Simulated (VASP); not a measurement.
# C (P6_3/mmc) in VASP: a series of runs

Runs on C. Level: PBE. Tasks: single point.

Program: VASP 6.6.1. These are calculated values, not measurements. Logs are shortened: lines on timing, memory, paths and dates and some standing lists are left out, and cuts for length are marked.

## (1) The cell of the first run

Symmetry: P6_3/mmc, No. 194, hexagonal system. The conventional cell has a = 2.407 Å, b = 2.407 Å, c = 31.184 Å, α = 90.00°, β = 90.00°, γ = 120.00°. Within 1.9 Å of C (site symmetry 3m) lie 3 C at 1.39 Å. C (site symmetry 3m) has 3 C at 1.39 Å within 1.9 Å. Within 1.9 Å of C (site symmetry -6m2) lie 3 C at 1.39 Å. Within 1.9 Å of C (site symmetry -6m2) lie 3 C at 1.39 Å.

## (2) Single point, PBE (atoms shifted along a free coordinate)

INCAR reads:

```
SYSTEM = C
ALGO = Normal ; EDIFF = 1E-6
ENCUT = 600 ; GGA = PE
GGA_COMPAT = .False. ; ISIF = 2
ISMEAR = 0 ; LASPH = .True.
LCHARG = .False. ; LREAL = .False.
LWAVE = .False. ; NBANDS = 36
NELM = 120 ; PREC = Accurate
SIGMA = 0.15
```

KPOINTS reads:

```
k-points
0
Gamma
  18 18 2
  0 0 0
```

POSCAR reads:

```
C
1.0
    2.4074891903      0.0000000000      0.0000000000
   -1.2037445952      2.0849467981      0.0000000000
    0.0000000000      0.0000000000     31.1840639849
C
12
Direct
    0.6666666667      0.3333333333      0.9805841193
    0.6666666667      0.3333333333      0.4832619002
    0.6666666667      0.3333333333      0.7480714298
    0.6666666667      0.3333333333      0.2507492107
    0.0000000000      0.0000000000      0.6156666650
    0.3333333333      0.6666666667      0.2480714298
    0.0000000000      0.0000000000      0.1156666650
    0.6666666667      0.3333333333      0.6156666650
    0.3333333333      0.6666666667      0.7507492107
    0.3333333333      0.6666666667      0.1156666650
    0.3333333333      0.6666666667      0.4805841193
    0.3333333333      0.6666666667      0.9832619002
```

Potentials or basis: VASP PAW PBE potentials, release 64 (C).

On the command line:

```bash
$ cat potpaw_PBE.64/C/POTCAR > POTCAR
$ mpirun -np 1 vasp_std > vasp.out
```

OUTCAR:

```text
SYSTEM = C
   EDIFF = 1E-6
   ENCUT = 600
   GGA = PE
   ISIF = 2
   ISMEAR = 0
   LASPH = .True.
   LREAL = .False.
   NELM = 120
   PREC = Accurate

 ion  position               nearest neighbor table
   1  0.667  0.333  0.981-  12 1.39  12 1.39  12 1.39
   2  0.667  0.333  0.483-  11 1.39  11 1.39  11 1.39
   3  0.667  0.333  0.748-   9 1.39   9 1.39   9 1.39
   4  0.667  0.333  0.251-   6 1.39   6 1.39   6 1.39
   5  0.000  0.000  0.616-   8 1.39   8 1.39   8 1.39
   6  0.333  0.667  0.248-   4 1.39   4 1.39   4 1.39
   7  0.000  0.000  0.116-  10 1.39  10 1.39  10 1.39
   8  0.667  0.333  0.616-   5 1.39   5 1.39   5 1.39
   9  0.333  0.667  0.751-   3 1.39   3 1.39   3 1.39
  10  0.333  0.667  0.116-   7 1.39   7 1.39   7 1.39
  11  0.333  0.667  0.481-   2 1.39   2 1.39   2 1.39
  12  0.333  0.667  0.983-   1 1.39   1 1.39   1 1.39

  LATTYP: Found a hexagonal cell.
 ALAT       =     2.4074891903
 C/A-ratio  =    12.9529403956

  Lattice vectors:

 A1 = (   2.4074891903,   0.0000000000,   0.0000000000)
 A2 = (  -1.2037445952,   2.0849467981,   0.0000000000)
 A3 = (   0.0000000000,   0.0000000000,  31.1840639849)

Analysis of symmetry for initial positions (statically):
=====================================================================
 Subroutine PRICEL returns:
 Original cell was already a primitive cell.

 Routine SETGRP: Setting up the symmetry group for a
 hexagonal supercell.

 Subroutine GETGRP returns: Found 24 space group operations
 (whereof  6 operations were pure point group operations)
 out of a pool of 24 trial point group operations.

The static configuration has the point symmetry C_3v.
 The point group associated with its full space group is D_6h.

Analysis of symmetry for dynamics (positions and initial velocities):
=====================================================================
 Subroutine PRICEL returns:
 Original cell was already a primitive cell.

 Routine SETGRP: Setting up the symmetry group for a
 hexagonal supercell.

 Subroutine GETGRP returns: Found 24 space group operations
 (whereof  6 operations were pure point group operations)
 out of a pool of 24 trial point group operations.

The dynamic configuration has the point symmetry C_3v.
 The point group associated with its full space group is D_6h.

 Subroutine INISYM returns: Found 24 space group operations
 (whereof  6 operations are pure point group operations),
 and found     1 'primitive' translations

----------------------------------------------------------------------------------------

                                     Primitive cell

  volume of cell :     156.5280

  direct lattice vectors                    reciprocal lattice vectors
     2.407489190  0.000000000  0.000000000     0.415370505  0.239814273  0.000000000
    -1.203744595  2.084946798  0.000000000     0.000000000  0.479628545  0.000000000
     0.000000000  0.000000000 31.184063985     0.000000000  0.000000000  0.032067661

  length of vectors
     2.407489190  2.407489190 31.184063985     0.479628545  0.479628545  0.032067661

  position of ions in fractional coordinates (direct lattice)
     0.666666667  0.333333333  0.980584119
     0.666666667  0.333333333  0.483261900
     0.666666667  0.333333333  0.748071430
     0.666666667  0.333333333  0.250749211
     0.000000000  0.000000000  0.615666665
     0.333333333  0.666666667  0.248071430
     0.000000000  0.000000000  0.115666665
     0.666666667  0.333333333  0.615666665
     0.333333333  0.666666667  0.750749211
     0.333333333  0.666666667  0.115666665
     0.333333333  0.666666667  0.480584119
     0.333333333  0.666666667  0.983261900

  ion indices of the primitive-cell ions
   primitive index   ion index
                 1           1
                 2           2
                 3           3
                 4           4
                 5           5
                 6           6
                 7           7
                 8           8
                 9           9
                10          10
                11          11
                12          12

----------------------------------------------------------------------------------------

 KPOINTS: k-points

Automatic generation of k-mesh.
 Grid dimensions read from file:
 generate k-points for:   18   18    2

 Generating k-lattice:

  Cartesian coordinates                     Fractional coordinates (reciprocal lattice)
     0.023076139  0.013323015  0.000000000     0.055555556 -0.000000000  0.000000000
     0.000000000  0.026646030  0.000000000     0.000000000  0.055555556  0.000000000
     0.000000000  0.000000000  0.016033831     0.000000000  0.000000000  0.500000000

  Length of vectors
     0.026646030  0.026646030  0.016033831

  Shift w.r.t. Gamma in fractional coordinates (k-lattice)
     0.000000000  0.000000000  0.000000000

 Subroutine IBZKPT returns following result:
 ===========================================

 Found     74 irreducible k-points:

 Following reciprocal coordinates:
            Coordinates               Weight
  0.000000  0.000000  0.000000      1.000000
  0.055556  0.000000  0.000000      6.000000
  0.111111  0.000000  0.000000      6.000000
  0.166667  0.000000  0.000000      6.000000
  0.222222  0.000000  0.000000      6.000000
  0.277778  0.000000  0.000000      6.000000
[... 16 lines left out ...]
  0.333333  0.111111  0.000000     12.000000
  0.388889  0.111111  0.000000     12.000000
 [... further k-points ...]
   k-points           NKPTS =     74   k-points in BZ     NKDIM =     74   number of bands    NBANDS=     36
   number of dos      NEDOS =    301   number of ions     NIONS =     12
   total plane-waves  NPLWV = 100000
   dimension x,y,z NGX =    20 NGY =   20 NGZ =  250
   dimension x,y,z NGXF=    40 NGYF=   40 NGZF=  500
   ions per type =              12
   NGX,Y,Z   is equivalent  to a cutoff of  13.81, 13.81, 13.33 a.u.
   NGXF,Y,Z  is equivalent  to a cutoff of  27.62, 27.62, 26.66 a.u.
 SYSTEM =  C
   PREC   = accura    normal or accurate (medium, high low for compatibility)
   ISTART =      0    job   : 0-new  1-cont  2-samecut
   ICHARG =      2    charge: 1-file 2-atom 10-const
   ISPIN  =      1    spin polarized calculation?
   LNONCOLLINEAR =      F non collinear calculations
   LSORBIT =      F    spin-orbit coupling
   LASPH  =      T    aspherical Exc in radial PAW
   ENCUT  =  600.0 eV  44.10 Ry    6.64 a.u.   4.81  4.81 62.28*2*pi/ulx,y,z
   NELM   =    120;   NELMIN=  2; NELMDL= -5     # of ELM steps
   EDIFF  = 0.1E-05   stopping-criterion for ELM
   LREAL  =      F    real-space projection
[... 7 lines left out ...]
   TEBEG  =    0.0;   TEEND  =   0.0 temperature during run
   PSTRESS=    0.0 pullay stress
   NELECT =      48.0000    total number of electrons
   NUPDOWN=      -1.0000    fix difference up-down
   EMIN   =  10.00;   EMAX   =-10.00  energy-range for DOS
   EFERMI =   0.00;   METHOD = LEGACY
   ISMEAR =     0;   SIGMA  =   0.15  broadening in eV -4-tet -1-fermi 0-gaus
   EFERMI_NEDOS =   21; number of points for ismear=-14 and -15
   IALGO  =     38    algorithm
   IMIX   =      4    mixing-type and parameters
     AMIX     =   0.40;   BMIX     =  1.00
     AMIX_MAG =   1.60;   BMIX_MAG =  1.00
  volume/ion in A,a.u.               =      13.04        88.03
  Fermi-wavevector in a.u.,A,eV,Ry     =   1.103972  2.086204 16.582145  1.218753
  Thomas-Fermi vector in A             =   2.240438
   LORBIT       =      0    0 simple, 1 ext, 2 COOP (PROOUT), +10 PAW based schemes
   GGA     = PE    functional components
   LHFCALC =     F    Hartree Fock is set to
   AEXX    =    0.0000 exact exchange contribution
   IVDW    =     0    specifies the selected vdW correction
   LEPSILON=     F    determine dielectric tensor
   LRPA    =     F    only Hartree local field effects (RPA)
 non-spin polarized calculation
 Gauss-broadening in eV      SIGMA  =   0.15
  energy-cutoff  :      600.00
  volume of cell :      156.53
 maximum number of plane-waves:      5275
 NGX is ok and might be reduce to    20

 number of electron      48.0000000 magnetization

 Free energy of the ion-electron system (eV)
  ---------------------------------------------------
  ext. energy  EPLUGINS =         0.00000000
  ---------------------------------------------------
  free energy    TOTEN  =      -109.98504094 eV

  energy without entropy =     -109.97971274  energy(sigma->0) =     -109.98237684

 E-fermi :   1.8776     XC(G=0):  -7.5291

 val. band max:        1.8767693753   @ k =   0.3333   0.3333   0.0000
 cond. band min:       1.8805642135   @ k =   0.3333   0.3333   0.0000
 fundamental gap:      0.0037948382
 Fermi energy:         1.8776259401

 k-point     1 :       0.0000    0.0000    0.0000
  band No.  band energies     occupation
      1     -18.2313      2.00000
      2     -18.2313      2.00000
      3     -18.1973      2.00000
      4     -18.1973      2.00000
      5     -18.1907      2.00000
      6     -18.1906      2.00000
[... 28 lines left out ...]
     35      10.6787      0.00000
     36      10.6796      0.00000

 k-point     2 :       0.0556    0.0000    0.0000
  band No.  band energies     occupation
      1     -18.1551      2.00000
      2     -18.1551      2.00000
      3     -18.1211      2.00000
      4     -18.1211      2.00000
      5     -18.1146      2.00000
      6     -18.1145      2.00000
[... 28 lines left out ...]
     35      10.7236      0.00000
     36      10.7346      0.00000
[... 817 lines left out ...]
     35      11.0546      0.00000
     36      11.3812      0.00000

 k-point    24 :       0.3889    0.1111    0.0000
  band No.  band energies     occupation
      1     -13.3143      2.00000
      2     -13.3142      2.00000
      3     -13.2783      2.00000
      4     -13.2783      2.00000
      5     -13.2759      2.00000
      6     -13.2758      2.00000
[... 28 lines left out ...]
     35      11.2981      0.00000
     36      11.3063      0.00000

 [... further k-points ...]

------------------------ aborting loop because EDIFF is reached ----------------------------------------

  FORCE on cell =-STRESS in cart. coord.  units (eV):
  Direction    XX          YY          ZZ          XY          YZ          ZX
  --------------------------------------------------------------------------------------
  -------------------------------------------------------------------------------------
  Total       20.9699078     20.9699078     -0.6562210     -0.0000000      0.0000000     -0.0000000
  in kB      214.6421783    214.6421783     -6.7168967     -0.0000000      0.0000000     -0.0000000
  external PRESSURE =     140.8558199 kB  Pullay stress =       0.0000000 kB

 VOLUME and BASIS-vectors are now :
 -----------------------------------------------------------------------------
  energy-cutoff  :      600.00
  volume of cell :      156.53
      direct lattice vectors                 reciprocal lattice vectors
     2.407489190  0.000000000  0.000000000     0.415370505  0.239814273  0.000000000
    -1.203744595  2.084946798  0.000000000     0.000000000  0.479628545  0.000000000
     0.000000000  0.000000000 31.184063985     0.000000000  0.000000000  0.032067661

 POSITION                                       TOTAL-FORCE (eV/Angst)
 -----------------------------------------------------------------------------------
      1.20374      0.69498     30.57860         0.000000     -0.000000      1.374614
      1.20374      0.69498     15.07007        -0.000000     -0.000000     -1.377284
      1.20374      0.69498     23.32791        -0.000000     -0.000000      1.377284
      1.20374      0.69498      7.81938         0.000000     -0.000000     -1.374614
      0.00000      0.00000     19.19899        -0.000000      0.000000      0.000000
     -0.00000      1.38996      7.73588        -0.000000     -0.000000      1.377284
      0.00000      0.00000      3.60696         0.000000     -0.000000      0.000000
      1.20374      0.69498     19.19899         0.000000      0.000000      0.000000
     -0.00000      1.38996     23.41141        -0.000000      0.000000     -1.374614
     -0.00000      1.38996      3.60696        -0.000000     -0.000000      0.000000
     -0.00000      1.38996     14.98657        -0.000000      0.000000      1.374614
     -0.00000      1.38996     30.66210         0.000000      0.000000     -1.377284
 -----------------------------------------------------------------------------------
    total drift:                               -0.000000     -0.000000      0.000005

  FREE ENERGIE OF THE ION-ELECTRON SYSTEM (eV)
  ---------------------------------------------------
  free  energy   TOTEN  =      -109.9850409438 eV

  energy  without entropy=     -109.9797127433  energy(sigma->0) =     -109.98237684
```

Wall time 12 min (1 thread of Oxide Virtual Turin-like, shared host); peak memory 0.47 GiB.

What came out:

- Free energy: -109.9850 eV
- Pressure: 14.1 GPa
- Largest force: 1.377 eV/Å
- Band gap on the k mesh: zero (filled and empty bands touch)

Forces on the atoms (eV/Å):
```
C    0.000  0.000  1.375
C    0.000  0.000 -1.377
C    0.000  0.000  1.377
C    0.000  0.000 -1.375
C    0.000  0.000  0.000
C    0.000  0.000  1.377
C    0.000  0.000  0.000
C    0.000  0.000  0.000
C    0.000  0.000 -1.375
C    0.000  0.000  0.000
C    0.000  0.000  1.375
C    0.000  0.000 -1.377
```

Stress tensor (GPa, compression positive):
```
21.46  0.00  0.00
 0.00 21.46  0.00
 0.00  0.00 -0.67
```

Levels at points of the mesh, in eV from the Fermi level:
```
           k point  band 20  band 21  band 22  band 23  band 24  band 25  band 26  band 27  band 28  band 29
(0.00, 0.00, 0.00)    -2.93    -2.93    -2.93    -2.93    -2.93     2.68     2.89     3.18     3.92     4.05
(0.50, 0.00, 0.00)    -2.56    -2.48    -2.48    -2.43    -2.43     1.63     1.63     1.67     1.67     1.76
(0.00, 0.00, 0.50)    -2.93    -2.93    -2.93    -2.93    -2.93     2.76     2.76     3.46     3.46     4.62
(0.50, 0.00, 0.50)    -2.56    -2.48    -2.48    -2.43    -2.43     1.63     1.63     1.67     1.67     1.76
```

Caveat: the cell differs from its parent crystal (atoms shifted along a free coordinate); the stress differs along the axes, from -1 to 21 GPa; this functional lacks dispersion, which binds layers or chains, so the pressure and a relaxed spacing across them are unreliable; forces of over 1 eV/Å act on the atoms, so gaps and moduli don't describe the material at rest.

(Part 1 of 3 ends here.)

The gap in the log of VASP goes by the Fermi energy; the results here count the filled bands.